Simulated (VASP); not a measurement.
# Si5P3 (R-3m) in VASP: single point with PBE

Aim: the single point of Si5P3 with PBE.

All numbers are computed with VASP 6.6.1; they aren't measurements. Logs are shortened: lines on timing, memory, paths and dates and some standing lists are left out, and cuts for length are marked.

## (1) The cell of the first run

The structure is trigonal, space group R-3m (No. 166). Conventional cell: a = 7.126 Å, b = 7.126 Å, c = 11.137 Å, α = 90.00°, β = 90.00°, γ = 120.00°. Si (site symmetry 2/m) has 4 P at 2.77 Å and 10 Si at 3.30 to 3.74 Å within 3.8 Å. Si (site symmetry 3m) has 3 P at 2.18 Å and 1 Si at 2.26 Å within 2.9 Å. P (site symmetry 2/m) has 6 Si at 2.18 to 2.77 Å within 2.9 Å.

The cell was generated, and may not be a known phase.

## (2) Single point, PBE

Input file INCAR:

```
ALGO = Normal
EDIFF = 1E-6
ENCUT = 500
GGA = PE
GGA_COMPAT = False
ISIF = 2
ISMEAR = 0
LASPH = True
LCHARG = True
LELF = True
LREAL = False
LVHAR = True
LWAVE = False
NBANDS = 28
NELM = 120
PREC = Accurate
SIGMA = 0.2
```

Input file KPOINTS:

```
k-points
0
Gamma
  3 3 3
```

Input file POSCAR:

```
Si5P3
1.0
    3.5629328156      2.0570602218      3.7124736379
   -3.5629328156      2.0570602218      3.7124736379
    0.0000000000     -4.1141204387      3.7124736405
Si P
5 3
Direct
    0.5000000000      0.5000000000      0.0000000000
    0.0000000000      0.5000000000      0.5000000000
    0.5000000000      0.0000000000      0.5000000000
    0.8986031134      0.8986031134      0.8986031134
    0.1013968866      0.1013968866      0.1013968866
    0.0000000000      0.0000000000      0.5000000000
    0.5000000000      0.0000000000      0.0000000000
    0.0000000000      0.5000000000      0.0000000000
```

Potentials or basis: VASP PAW PBE potentials, release 64 (Si, P).

On the command line:

```sh
$ cat potpaw_PBE.64/Si/POTCAR potpaw_PBE.64/P/POTCAR > POTCAR
$ mpirun -np 1 vasp_std > vasp.out
```

OUTCAR:

```text
EDIFF = 1E-6
   ENCUT = 500
   GGA = PE
   ISIF = 2
   ISMEAR = 0
   LASPH = True
   LREAL = False
   NELM = 120
   PREC = Accurate

 ion  position               nearest neighbor table
   1  0.500  0.500  0.000-   7 2.77   8 2.77   7 2.77   8 2.77
   2  0.000  0.500  0.500-   8 2.77   8 2.77   6 2.77   6 2.77
   3  0.500  0.000  0.500-   7 2.77   7 2.77   6 2.77   6 2.77
   4  0.899  0.899  0.899-   6 2.18   7 2.18   8 2.18   5 2.26
   5  0.101  0.101  0.101-   6 2.18   7 2.18   8 2.18   4 2.26
   6  0.000  0.000  0.500-   4 2.18   5 2.18   2 2.77   3 2.77   2 2.77   3 2.77
   7  0.500  0.000  0.000-   4 2.18   5 2.18   3 2.77   3 2.77   1 2.77   1 2.77
   8  0.000  0.500  0.000-   4 2.18   5 2.18   2 2.77   2 2.77   1 2.77   1 2.77

  LATTYP: Found a trigonal (rhomboedric) cell.
 ALAT       =     5.5415203254
 COS(alpha) =     0.1732248762

  Lattice vectors:

 A1 = (   3.5629328156,   2.0570602218,   3.7124736379)
 A2 = (  -3.5629328156,   2.0570602218,   3.7124736379)
 A3 = (   0.0000000000,  -4.1141204387,   3.7124736405)

Analysis of symmetry for initial positions (statically):
=====================================================================
 Subroutine PRICEL returns:
 Original cell was already a primitive cell.

 Routine SETGRP: Setting up the symmetry group for a
 trigonal (rhombohedral) supercell.

 Subroutine GETGRP returns: Found 12 space group operations
 (whereof 12 operations were pure point group operations)
 out of a pool of 12 trial point group operations.

The static configuration has the point symmetry D_3d.

Analysis of symmetry for dynamics (positions and initial velocities):
=====================================================================
 Subroutine PRICEL returns:
 Original cell was already a primitive cell.

 Routine SETGRP: Setting up the symmetry group for a
 trigonal (rhombohedral) supercell.

 Subroutine GETGRP returns: Found 12 space group operations
 (whereof 12 operations were pure point group operations)
 out of a pool of 12 trial point group operations.

The dynamic configuration has the point symmetry D_3d.

 Subroutine INISYM returns: Found 12 space group operations
 (whereof 12 operations are pure point group operations),
 and found     1 'primitive' translations

----------------------------------------------------------------------------------------

                                     Primitive cell

  volume of cell :     163.2560

  direct lattice vectors                    reciprocal lattice vectors
     3.562932816  2.057060222  3.712473638     0.140333828  0.081021773  0.089787394
    -3.562932816  2.057060222  3.712473638    -0.140333828  0.081021773  0.089787394
     0.000000000 -4.114120439  3.712473640     0.000000000 -0.162043546  0.089787394

  length of vectors
     5.541520325  5.541520325  5.541520325     0.185256274  0.185256274  0.185256274

  position of ions in fractional coordinates (direct lattice)
     0.500000000  0.500000000  0.000000000
     1.000000000  0.500000000  0.500000000
     0.500000000  1.000000000  0.500000000
     0.898603113  0.898603113  0.898603113
     0.101396887  0.101396887  0.101396887
     0.000000000  0.000000000  0.500000000
     0.500000000  1.000000000  0.000000000
     1.000000000  0.500000000  0.000000000

  ion indices of the primitive-cell ions
   primitive index   ion index
                 1           1
                 2           2
                 3           3
                 4           4
                 5           5
                 6           6
                 7           7
                 8           8

----------------------------------------------------------------------------------------

 KPOINTS: k-points

Automatic generation of k-mesh.
 Grid dimensions read from file:
 generate k-points for:    3    3    3

 Generating k-lattice:

  Cartesian coordinates                     Fractional coordinates (reciprocal lattice)
     0.046777943  0.027007258  0.029929131     0.333333333  0.000000000  0.000000000
    -0.046777943  0.027007258  0.029929131     0.000000000  0.333333333  0.000000000
     0.000000000 -0.054014515  0.029929131     0.000000000  0.000000000  0.333333333

  Length of vectors
     0.061752091  0.061752091  0.061752091

  Shift w.r.t. Gamma in fractional coordinates (k-lattice)
     0.000000000  0.000000000  0.000000000

 Subroutine IBZKPT returns following result:
 ===========================================

 Found      6 irreducible k-points:

 Following reciprocal coordinates:
            Coordinates               Weight
  0.000000  0.000000  0.000000      1.000000
  0.333333  0.000000  0.000000      6.000000
  0.333333  0.333333  0.000000      6.000000
 -0.333333  0.333333  0.000000      6.000000
  0.333333  0.333333  0.333333      2.000000
 -0.333333  0.333333  0.333333      6.000000
   k-points           NKPTS =      6   k-points in BZ     NKDIM =      6   number of bands    NBANDS=     28
   number of dos      NEDOS =    301   number of ions     NIONS =      8
   total plane-waves  NPLWV =  64000
   dimension x,y,z NGX =    40 NGY =   40 NGZ =   40
   dimension x,y,z NGXF=    80 NGYF=   80 NGZF=   80
   ions per type =               5   3
   NGX,Y,Z   is equivalent  to a cutoff of  12.00, 12.00, 12.00 a.u.
   NGXF,Y,Z  is equivalent  to a cutoff of  24.00, 24.00, 24.00 a.u.
 SYSTEM =  unknown system
   PREC   = accura    normal or accurate (medium, high low for compatibility)
   ISTART =      0    job   : 0-new  1-cont  2-samecut
   ICHARG =      2    charge: 1-file 2-atom 10-const
   ISPIN  =      1    spin polarized calculation?
   LNONCOLLINEAR =      F non collinear calculations
   LSORBIT =      F    spin-orbit coupling
   LASPH  =      T    aspherical Exc in radial PAW
   ENCUT  =  500.0 eV  36.75 Ry    6.06 a.u.  10.10 10.10 10.10*2*pi/ulx,y,z
   NELM   =    120;   NELMIN=  2; NELMDL= -5     # of ELM steps
   EDIFF  = 0.1E-05   stopping-criterion for ELM
   LREAL  =      F    real-space projection
   EDIFFG = 0.1E-04   stopping-criterion for IOM
   NSW    =      0    number of steps for IOM
   IBRION =     -1    ionic relax: 0-MD 1-quasi-New 2-CG
   NFREE  =      0    steps in history (QN), initial steepest desc. (CG)
   ISIF   =      2    stress and relaxation
   ISYM   =      2    0-nonsym 1-usesym 2-fastsym
   POTIM  = 0.5000    time-step for ionic-motion
   TEBEG  =    0.0;   TEEND  =   0.0 temperature during run
   PSTRESS=    0.0 pullay stress
   NELECT =      35.0000    total number of electrons
   NUPDOWN=      -1.0000    fix difference up-down
   EMIN   =  10.00;   EMAX   =-10.00  energy-range for DOS
   EFERMI =   0.00;   METHOD = LEGACY
   ISMEAR =     0;   SIGMA  =   0.20  broadening in eV -4-tet -1-fermi 0-gaus
   EFERMI_NEDOS =   21; number of points for ismear=-14 and -15
   IALGO  =     38    algorithm
   IMIX   =      4    mixing-type and parameters
     AMIX     =   0.40;   BMIX     =  1.00
     AMIX_MAG =   1.60;   BMIX_MAG =  1.00
  volume/ion in A,a.u.               =      20.41       137.71
  Fermi-wavevector in a.u.,A,eV,Ry     =   0.979808  1.851569 13.061922  0.960024
  Thomas-Fermi vector in A             =   2.110690
   LORBIT       =      0    0 simple, 1 ext, 2 COOP (PROOUT), +10 PAW based schemes
   GGA     = PE    functional components
   LHFCALC =     F    Hartree Fock is set to
   AEXX    =    0.0000 exact exchange contribution
   IVDW    =     0    specifies the selected vdW correction
   LEPSILON=     F    determine dielectric tensor
   LRPA    =     F    only Hartree local field effects (RPA)
 non-spin polarized calculation
 Gauss-broadening in eV      SIGMA  =   0.20
  energy-cutoff  :      500.00
  volume of cell :      163.26
 maximum number of plane-waves:      4171
   NGX = 21   NGY = 21   NGZ = 21

 number of electron      34.9999998 magnetization

 Free energy of the ion-electron system (eV)
  ---------------------------------------------------
  ext. energy  EPLUGINS =         0.00000000
  ---------------------------------------------------
  free energy    TOTEN  =       -38.11553436 eV

  energy without entropy =      -38.07779506  energy(sigma->0) =      -38.09666471

 E-fermi :   5.9571     XC(G=0):  -9.5354

 val. band max:        5.8912354805   @ k =  -0.3333   0.3333   0.0000
 cond. band min:       6.2067714066   @ k =   0.3333   0.0000   0.0000
 fundamental gap:      0.3155359262
 Fermi energy:         5.9570961434

 k-point     1 :       0.0000    0.0000    0.0000
  band No.  band energies     occupation
      1      -8.2592      2.00000
      2      -5.2742      2.00000
      3      -5.2742      2.00000
      4      -3.7833      2.00000
      5      -1.7586      2.00000
      6      -0.6633      2.00000
[... 20 lines left out ...]
     27      10.9901      0.00000
     28      11.2774      0.00000

 k-point     2 :       0.3333    0.0000    0.0000
  band No.  band energies     occupation
      1      -7.8997      2.00000
      2      -6.3020      2.00000
      3      -5.1792      2.00000
      4      -2.8691      2.00000
      5      -2.2231      2.00000
      6      -0.8139      2.00000
[... 20 lines left out ...]
     27      10.4869      0.00000
     28      10.9556      0.00000

 k-point     3 :       0.3333    0.3333    0.0000
  band No.  band energies     occupation
      1      -7.6387      2.00000
      2      -6.2347      2.00000
      3      -5.6276      2.00000
      4      -3.3413      2.00000
      5      -2.0542      2.00000
      6      -1.5440      2.00000
[... 20 lines left out ...]
     27       9.9102      0.00000
     28      10.1092      0.00000

 k-point     4 :      -0.3333    0.3333    0.0000
  band No.  band energies     occupation
      1      -7.4272      2.00000
      2      -6.7248      2.00000
      3      -5.4961      2.00000
      4      -2.9665      2.00000
      5      -1.8777      2.00000
      6      -1.6989      2.00000
[... 20 lines left out ...]
     27       9.5599      0.00000
     28      10.6674      0.00000

 k-point     5 :       0.3333    0.3333    0.3333
  band No.  band energies     occupation
      1      -7.5862      2.00000
      2      -5.4727      2.00000
      3      -5.4727      2.00000
      4      -4.9681      2.00000
      5      -2.5603      2.00000
      6      -1.5719      2.00000
[... 20 lines left out ...]
     27       8.7572      0.00000
     28       8.7572      0.00000

 k-point     6 :      -0.3333    0.3333    0.3333
  band No.  band energies     occupation
      1      -7.1745      2.00000
      2      -6.6478      2.00000
      3      -5.5085      2.00000
      4      -4.0357      2.00000
      5      -2.5217      2.00000
      6      -1.4534      2.00000
[... 20 lines left out ...]
     27       8.9832      0.00000
     28       8.9854      0.00000

------------------------ aborting loop because EDIFF is reached ----------------------------------------

  FORCE on cell =-STRESS in cart. coord.  units (eV):
  Direction    XX          YY          ZZ          XY          YZ          ZX
  --------------------------------------------------------------------------------------
  -------------------------------------------------------------------------------------
  Total       -0.1770058     -0.1770058     -0.3283127      0.0000000     -0.0000000      0.0000000
  in kB       -1.7371160     -1.7371160     -3.2220260      0.0000000     -0.0000000      0.0000000
  external PRESSURE =      -2.2320860 kB  Pullay stress =       0.0000000 kB

 VOLUME and BASIS-vectors are now :
 -----------------------------------------------------------------------------
  energy-cutoff  :      500.00
  volume of cell :      163.26
      direct lattice vectors                 reciprocal lattice vectors
     3.562932816  2.057060222  3.712473638     0.140333828  0.081021773  0.089787394
    -3.562932816  2.057060222  3.712473638    -0.140333828  0.081021773  0.089787394
     0.000000000 -4.114120439  3.712473640     0.000000000 -0.162043546  0.089787394

 POSITION                                       TOTAL-FORCE (eV/Angst)
 -----------------------------------------------------------------------------------
      0.00000      2.05706      3.71247        -0.000000     -0.000000      0.000000
     -1.78147     -1.02853      3.71247         0.000000     -0.000000      0.000000
      1.78147     -1.02853      3.71247        -0.000000     -0.000000      0.000000
      0.00000      0.00000     10.00812         0.000000     -0.000000     -0.002235
      0.00000      0.00000      1.12930         0.000000      0.000000      0.002235
      0.00000     -2.05706      1.85624        -0.000000     -0.000000      0.000000
      1.78147      1.02853      1.85624         0.000000     -0.000000      0.000000
     -1.78147      1.02853      1.85624         0.000000     -0.000000     -0.000000
 -----------------------------------------------------------------------------------
    total drift:                               -0.000000      0.000000      0.000000

  FREE ENERGIE OF THE ION-ELECTRON SYSTEM (eV)
  ---------------------------------------------------
  free  energy   TOTEN  =       -38.1155343620 eV

  energy  without entropy=      -38.0777950638  energy(sigma->0) =      -38.09666471
```

Wall time 16 s (1 thread of Intel Xeon 8481C, shared host); peak memory 0.23 GiB.

Results:

```yaml
Free_energy: -38.1155 eV
Pressure: -0.2 GPa
Band_gap_on_the_k_mesh: zero (an odd number of electrons rules out a gap without spin polarisation)
```

Forces in eV/Å, atoms in the order of the input:
```
Si   0.000  0.000  0.000
Si   0.000  0.000  0.000
Si   0.000  0.000  0.000
Si   0.000  0.000 -0.002
Si   0.000  0.000  0.002
P    0.000  0.000  0.000
P    0.000  0.000  0.000
P    0.000  0.000  0.000
```

Caveat: the k points lie up to 0.39 Å⁻¹ apart, too coarse for converged energies and pressures of a metal; an odd number of electrons without spin polarisation forces a metal; a magnetic or distorted state may lie lower.

The gap in the log of VASP goes by the Fermi energy; the results here count the filled bands.